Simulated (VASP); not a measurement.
# AlNi in VASP: single point with PBE

Aim: the single point of AlNi with PBE.

Everything below comes from runs of VASP 6.6.1. Logs are shortened: lines on timing, memory, paths and dates and some standing lists are left out, and cuts for length are marked.

## Step 1: The cell of the first run

The typed cell holds 2 atoms: a = 2.730 Å, b = 2.730 Å, c = 4.210 Å, α = 108.91°, β = 108.91°, γ = 60.01°.

## Step 2: Single point, PBE

Input file INCAR:

```
ALGO = Fast
EDIFF = 1E-6
ENCUT = 520
GGA = PE
ISIF = 2
ISMEAR = 0
LASPH = True
LCHARG = True
LELF = True
LREAL = False
LVHAR = True
LWAVE = False
NBANDS = 14
NELM = 100
PREC = Accurate
SIGMA = 0.1
```

Input file KPOINTS:

```
k-points
0
Gamma
  18 18 12
```

Input file POSCAR:

```
AlNi
1.0
    2.3639728847     -1.3653627903     -0.0544045528
    2.3639728847      1.3653627903     -0.0544045528
   -1.4855378209      0.0000000000      3.9390445834
Al Ni
1 1
Direct
    0.0000000000      0.0000000000      0.0000000000
    0.5000000000      0.5000000000      0.5000000000
```

Potentials or basis: VASP PAW PBE potentials, release 64 (Al, Ni).

Command:

```sh
$ cat potpaw_PBE.64/Al/POTCAR potpaw_PBE.64/Ni/POTCAR > POTCAR
$ mpirun -np 1 vasp_std > vasp.out
```

OUTCAR:

```text
EDIFF = 1E-6
   ENCUT = 520
   GGA = PE
   ISIF = 2
   ISMEAR = 0
   LASPH = True
   LREAL = False
   NELM = 100
   PREC = Accurate

 ion  position               nearest neighbor table
   1  0.000  0.000  0.000-   2 2.51   2 2.51   2 2.51   2 2.51   2 2.51   2 2.51
   2  0.500  0.500  0.500-   1 2.51   1 2.51   1 2.51   1 2.51   1 2.51   1 2.51

  LATTYP: Found a base centered monoclinic cell.
 ALAT       =     4.7291976719
 B/A-ratio  =     0.5774183635
 C/A-ratio  =     0.8901841623
 COS(beta)  =    -0.3743058093

  Lattice vectors:

 A1 = (   2.3639728847,  -1.3653627903,  -0.0544045528)
 A2 = (   2.3639728847,   1.3653627903,  -0.0544045528)
 A3 = (  -1.4855378209,   0.0000000000,   3.9390445834)

Analysis of symmetry for initial positions (statically):
=====================================================================
 Subroutine PRICEL returns:
 Original cell was already a primitive cell.

 Routine SETGRP: Setting up the symmetry group for a
 base centered monoclinic supercell.

 Subroutine GETGRP returns: Found  4 space group operations
 (whereof  4 operations were pure point group operations)
 out of a pool of  4 trial point group operations.

The static configuration has the point symmetry C_2h.

Analysis of symmetry for dynamics (positions and initial velocities):
=====================================================================
 Subroutine PRICEL returns:
 Original cell was already a primitive cell.

 Routine SETGRP: Setting up the symmetry group for a
 base centered monoclinic supercell.

 Subroutine GETGRP returns: Found  4 space group operations
 (whereof  4 operations were pure point group operations)
 out of a pool of  4 trial point group operations.

The dynamic configuration has the point symmetry C_2h.

 Subroutine INISYM returns: Found  4 space group operations
 (whereof  4 operations are pure point group operations),
 and found     1 'primitive' translations

----------------------------------------------------------------------------------------

                                     Primitive cell

  volume of cell :      25.2073

  direct lattice vectors                    reciprocal lattice vectors
     2.363972885 -1.365362790 -0.054404553     0.213360169 -0.366203037  0.080464842
     2.363972885  1.365362790 -0.054404553     0.213360169  0.366203037  0.080464842
    -1.485537821  0.000000000  3.939044583     0.005893695  0.000000000  0.256091366

  length of vectors
     2.730484060  2.730484060  4.209856868     0.431395198  0.431395198  0.256159176

  position of ions in fractional coordinates (direct lattice)
     0.000000000  0.000000000  0.000000000
     0.500000000  0.500000000  0.500000000

  ion indices of the primitive-cell ions
   primitive index   ion index
                 1           1
                 2           2

----------------------------------------------------------------------------------------

 KPOINTS: k-points

Automatic generation of k-mesh.
 Grid dimensions read from file:
 generate k-points for:   18   18   12

 Generating k-lattice:

  Cartesian coordinates                     Fractional coordinates (reciprocal lattice)
     0.011853343 -0.020344613  0.004470269     0.055555556 -0.000000000  0.000000000
     0.011853343  0.020344613  0.004470269    -0.000000000  0.055555556  0.000000000
     0.000491141  0.000000000  0.021340947    -0.000000000 -0.000000000  0.083333333

  Length of vectors
     0.023966400  0.023966400  0.021346598

  Shift w.r.t. Gamma in fractional coordinates (k-lattice)
     0.000000000  0.000000000  0.000000000

 Subroutine IBZKPT returns following result:
 ===========================================

 Found   1037 irreducible k-points:

 Following reciprocal coordinates:
            Coordinates               Weight
  0.000000  0.000000  0.000000      1.000000
  0.055556 -0.000000 -0.000000      4.000000
  0.111111 -0.000000 -0.000000      4.000000
  0.166667 -0.000000 -0.000000      4.000000
  0.222222 -0.000000  0.000000      4.000000
  0.277778 -0.000000 -0.000000      4.000000
[... 16 lines left out ...]
 -0.277778  0.055556  0.000000      4.000000
 -0.222222  0.055556 -0.000000      4.000000
 [... further k-points ...]
   k-points           NKPTS =   1037   k-points in BZ     NKDIM =   1037   number of bands    NBANDS=     14
   number of dos      NEDOS =    301   number of ions     NIONS =      2
   total plane-waves  NPLWV =  12800
   dimension x,y,z NGX =    20 NGY =   20 NGZ =   32
   dimension x,y,z NGXF=    40 NGYF=   40 NGZF=   64
   ions per type =               1   1
   NGX,Y,Z   is equivalent  to a cutoff of  12.18, 12.18, 12.64 a.u.
   NGXF,Y,Z  is equivalent  to a cutoff of  24.35, 24.35, 25.27 a.u.
 SYSTEM =  unknown system
   PREC   = accura    normal or accurate (medium, high low for compatibility)
   ISTART =      0    job   : 0-new  1-cont  2-samecut
   ICHARG =      2    charge: 1-file 2-atom 10-const
   ISPIN  =      1    spin polarized calculation?
   LNONCOLLINEAR =      F non collinear calculations
   LSORBIT =      F    spin-orbit coupling
   LASPH  =      T    aspherical Exc in radial PAW
   ENCUT  =  520.0 eV  38.22 Ry    6.18 a.u.   5.08  5.08  7.83*2*pi/ulx,y,z
   NELM   =    100;   NELMIN=  2; NELMDL= -5     # of ELM steps
   EDIFF  = 0.1E-05   stopping-criterion for ELM
   LREAL  =      F    real-space projection
   EDIFFG = 0.1E-04   stopping-criterion for IOM
   NSW    =      0    number of steps for IOM
   IBRION =     -1    ionic relax: 0-MD 1-quasi-New 2-CG
   NFREE  =      0    steps in history (QN), initial steepest desc. (CG)
   ISIF   =      2    stress and relaxation
   ISYM   =      2    0-nonsym 1-usesym 2-fastsym
   POTIM  = 0.5000    time-step for ionic-motion
   TEBEG  =    0.0;   TEEND  =   0.0 temperature during run
   PSTRESS=    0.0 pullay stress
   NELECT =      13.0000    total number of electrons
   NUPDOWN=      -1.0000    fix difference up-down
   EMIN   =  10.00;   EMAX   =-10.00  energy-range for DOS
   EFERMI =   0.00;   METHOD = LEGACY
   ISMEAR =     0;   SIGMA  =   0.10  broadening in eV -4-tet -1-fermi 0-gaus
   EFERMI_NEDOS =   21; number of points for ismear=-14 and -15
   IALGO  =     68    algorithm
   IMIX   =      4    mixing-type and parameters
     AMIX     =   0.40;   BMIX     =  1.00
     AMIX_MAG =   1.60;   BMIX_MAG =  1.00
  volume/ion in A,a.u.               =      12.60        85.05
  Fermi-wavevector in a.u.,A,eV,Ry     =   1.312847  2.480921 23.450552  1.723567
  Thomas-Fermi vector in A             =   2.443211
   LORBIT       =      0    0 simple, 1 ext, 2 COOP (PROOUT), +10 PAW based schemes
   GGA     = PE    functional components
   LHFCALC =     F    Hartree Fock is set to
   AEXX    =    0.0000 exact exchange contribution
   IVDW    =     0    specifies the selected vdW correction
   LEPSILON=     F    determine dielectric tensor
   LRPA    =     F    only Hartree local field effects (RPA)
 non-spin polarized calculation
 RMM-DIIS sequential band-by-band and
 Gauss-broadening in eV      SIGMA  =   0.10
  energy-cutoff  :      520.00
  volume of cell :       25.21
 maximum number of plane-waves:       695
   NGX = 11   NGY = 11   NGZ = 15

 number of electron      12.9999994 magnetization

 Free energy of the ion-electron system (eV)
  ---------------------------------------------------
  ext. energy  EPLUGINS =         0.00000000
  ---------------------------------------------------
  free energy    TOTEN  =       -10.05413706 eV

  energy without entropy =      -10.05026240  energy(sigma->0) =      -10.05219973

 E-fermi :   9.1785     XC(G=0): -11.7936

 val. band max:        9.1777543290   @ k =   0.2222   0.0556  -0.0000
 cond. band min:       9.1808782539   @ k =   0.4444   0.3889   0.4167
 fundamental gap:      0.0031239249
 Fermi energy:         9.1785281515

 k-point     1 :       0.0000    0.0000    0.0000
  band No.  band energies     occupation
      1      -1.5887      2.00000
      2       5.6357      2.00000
      3       7.4847      2.00000
      4       7.5248      2.00000
      5       7.5255      2.00000
      6       7.8949      2.00000
      7       7.8955      2.00000
      8      11.8363      0.00000
      9      23.5125      0.00000
     10      23.5165      0.00000
     11      23.7086      0.00000
     12      23.7125      0.00000
     13      26.2906      0.00000
     14      28.4677      0.00000

 k-point     2 :       0.0556   -0.0000   -0.0000
  band No.  band energies     occupation
      1      -1.5026      2.00000
      2       5.6750      2.00000
      3       7.2382      2.00000
      4       7.5200      2.00000
      5       7.5563      2.00000
      6       7.8859      2.00000
      7       8.1727      2.00000
      8      11.8946      0.00000
      9      21.8075      0.00000
     10      22.5775      0.00000
     11      23.9737      0.00000
     12      24.7838      0.00000
     13      26.5215      0.00000
     14      27.6315      0.00000

 k-point     3 :       0.1111   -0.0000   -0.0000
  band No.  band energies     occupation
      1      -1.2455      2.00000
      2       5.7835      2.00000
      3       6.9429      2.00000
      4       7.4442      2.00000
      5       7.6448      2.00000
      6       7.8608      2.00000
      7       8.6222      2.00000
      8      12.0764      0.00000
      9      19.6608      0.00000
     10      21.6928      0.00000
     11      23.3756      0.00000
     12      24.7365      0.00000
     13      25.8581      0.00000
     14      26.6372      0.00000

 k-point     4 :       0.1667   -0.0000   -0.0000
  band No.  band energies     occupation
      1      -0.8205      2.00000
      2       5.9238      2.00000
      3       6.7286      2.00000
      4       7.3304      2.00000
      5       7.7534      2.00000
      6       7.8532      2.00000
      7       9.0915      1.78148
      8      12.3920      0.00000
      9      17.5639      0.00000
     10      20.9514      0.00000
     11      22.4041      0.00000
     12      23.0150      0.00000
     13      24.9857      0.00000
     14      27.6950      0.00000

 k-point     5 :       0.2222   -0.0000    0.0000
  band No.  band energies     occupation
      1      -0.2335      2.00000
      2       6.0088      2.00000
      3       6.6546      2.00000
      4       7.2034      2.00000
      5       7.7380      2.00000
      6       7.9996      2.00000
      7       9.5469      0.00000
      8      12.7910      0.00000
      9      15.6867      0.00000
     10      20.3519      0.00000
     11      20.7851      0.00000
[... 276 lines left out ...]
 k-point    22 :      -0.3333    0.0556    0.0000
  band No.  band energies     occupation
      1       1.8738      2.00000
      2       5.9145      2.00000
      3       6.6044      2.00000
      4       7.0469      2.00000
      5       7.5738      2.00000
      6       8.5179      2.00000
      7      10.6625      0.00000
      8      11.4629      0.00000
      9      15.1457      0.00000
     10      16.5198      0.00000
     11      18.2539      0.00000
     12      20.9448      0.00000
     13      21.9444      0.00000
     14      25.6836      0.00000

 k-point    23 :      -0.2778    0.0556    0.0000
  band No.  band energies     occupation
      1       0.9452      2.00000
      2       6.0247      2.00000
      3       6.6834      2.00000
      4       7.0665      2.00000
      5       7.6275      2.00000
      6       8.3316      2.00000
      7      10.5256      0.00000
      8      12.2789      0.00000
      9      14.4836      0.00000
     10      17.9170      0.00000
     11      18.5931      0.00000
     12      21.6279      0.00000
     13      22.4097      0.00000
     14      27.5433      0.00000

 k-point    24 :      -0.2222    0.0556   -0.0000
  band No.  band energies     occupation
      1       0.1432      2.00000
      2       6.1262      2.00000
      3       6.6153      2.00000
      4       7.1280      2.00000
      5       7.6902      2.00000
      6       8.1256      2.00000
      7      10.0545      0.00000
      8      12.7055      0.00000
      9      14.9973      0.00000
     10      18.8355      0.00000
     11      19.7767      0.00000
     12      22.4665      0.00000
     13      23.0137      0.00000
     14      27.9213      0.00000

 [... further k-points ...]

------------------------ aborting loop because EDIFF is reached ----------------------------------------

  FORCE on cell =-STRESS in cart. coord.  units (eV):
  Direction    XX          YY          ZZ          XY          YZ          ZX
  --------------------------------------------------------------------------------------
  -------------------------------------------------------------------------------------
  Total        0.0250221      0.0239223     -0.0038443      0.0000000      0.0000000     -0.0017142
  in kB        1.5904074      1.5205059     -0.2443456      0.0000000      0.0000000     -0.1089532
  external PRESSURE =       0.9555226 kB  Pullay stress =       0.0000000 kB

 VOLUME and BASIS-vectors are now :
 -----------------------------------------------------------------------------
  energy-cutoff  :      520.00
  volume of cell :       25.21
      direct lattice vectors                 reciprocal lattice vectors
     2.363972885 -1.365362790 -0.054404553     0.213360169 -0.366203037  0.080464842
     2.363972885  1.365362790 -0.054404553     0.213360169  0.366203037  0.080464842
    -1.485537821  0.000000000  3.939044583     0.005893695  0.000000000  0.256091366

 POSITION                                       TOTAL-FORCE (eV/Angst)
 -----------------------------------------------------------------------------------
      0.00000      0.00000      0.00000         0.000000      0.000000      0.000000
      1.62120      0.00000      1.91512        -0.000000     -0.000000      0.000000
 -----------------------------------------------------------------------------------
    total drift:                                0.000000      0.000000      0.000000

  FREE ENERGIE OF THE ION-ELECTRON SYSTEM (eV)
  ---------------------------------------------------
  free  energy   TOTEN  =       -10.0541370565 eV

  energy  without entropy=      -10.0502623995  energy(sigma->0) =      -10.05219973
```

Wall time 4.1 min (1 thread of Intel Xeon Platinum 8488C (Sapphire Rapids), shared host); peak memory 0.46 GiB.

Results:

```yaml
Free_energy: -10.0541 eV
Pressure: 0.1 GPa
Band_gap_on_the_k_mesh: zero (an odd number of electrons rules out a gap without spin polarisation)
```
